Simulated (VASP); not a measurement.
B:

```
CELL_PARAMETERS angstrom
2.44920 1.41404 4.17472
-2.44920 1.41404 4.17472
0.00000 -2.82809 4.17472
ATOMIC_POSITIONS crystal
B 0.00997 0.65429 0.00997
B 0.00997 0.00997 0.65429
B 0.65429 0.00997 0.00997
B 0.34571 0.99003 0.99003
B 0.99003 0.34571 0.99003
B 0.99003 0.99003 0.34571
B 0.22057 0.63163 0.22057
B 0.22057 0.22057 0.63163
B 0.63163 0.22057 0.22057
B 0.36837 0.77943 0.77943
B 0.77943 0.36837 0.77943
B 0.77943 0.77943 0.36837
```

| Quantity | Value |
| --- | --- |
| Program | VASP 6.6.1 |
| Task | relaxation of cell and atoms |
| Functional | PBE |
| Dispersion | D3(BJ) |
| Potentials or basis | VASP PAW PBE potentials, release 64 (B) |
| Cutoff | 600 eV |
| k mesh | 9 × 9 × 9 |
| Occupations | gaussian, width 0.02 eV |
| Spin | no spin polarisation |

At the start: pressure -3.8 GPa; volume 7.23 Å³/atom.

Question: How do energy, volume and symmetry change on relaxing?

Answer: Over 9 steps the energy falls by 2.2 meV/atom and the volume is 7.08 Å³/atom (-2.0 %); space group R-3m (No. 166, to 0.1 Å) before and after.

The path:
```
step  energy change (eV)  largest force (eV/Å)  pressure (GPa)  volume (Å³)
   1              0.0000                0.1498           -3.77        86.75
   2             -0.0225                0.1309            1.49        84.63
   3             -0.0237                0.1355            0.51        85.01
   4             -0.0255                0.0844           -0.20        85.00
   5             -0.0261                0.0405            0.03        85.01
   6             -0.0263                0.0427           -0.02        85.02
   7             -0.0264                0.0198            0.00        85.02
   8             -0.0264                0.0123            0.00        85.02
   9             -0.0264                0.0024           -0.01        85.02
```

Final structure:
```cif
data_structure
_symmetry_space_group_name_H-M 'P 1'
_symmetry_Int_Tables_number 1
_cell_length_a 5.0135
_cell_length_b 5.0135
_cell_length_c 5.0135
_cell_angle_alpha 57.999
_cell_angle_beta 57.999
_cell_angle_gamma 57.999
_cell_volume 85.02
loop_
_atom_site_label
_atom_site_type_symbol
_atom_site_fract_x
_atom_site_fract_y
_atom_site_fract_z
_atom_site_occupancy
B1 B 0.01063 0.65350 0.01063 1
B2 B 0.01063 0.01063 0.65350 1
B3 B 0.65350 0.01063 0.01063 1
B4 B 0.34650 0.98937 0.98937 1
B5 B 0.98937 0.34650 0.98937 1
B6 B 0.98937 0.98937 0.34650 1
B7 B 0.22197 0.62934 0.22197 1
B8 B 0.22197 0.22197 0.62934 1
B9 B 0.62934 0.22197 0.22197 1
B10 B 0.37066 0.77803 0.77803 1
B11 B 0.77803 0.37066 0.77803 1
B12 B 0.77803 0.77803 0.37066 1
```

The PBE+D3(BJ) cell relaxation behind this (12 atoms in its input) took 8.3 min on one MPI rank of Intel Xeon 6975P-C (Granite Rapids). Launch command: `mpirun -np 1 vasp_std > vasp.out`. The host was shared, so the time is rough.
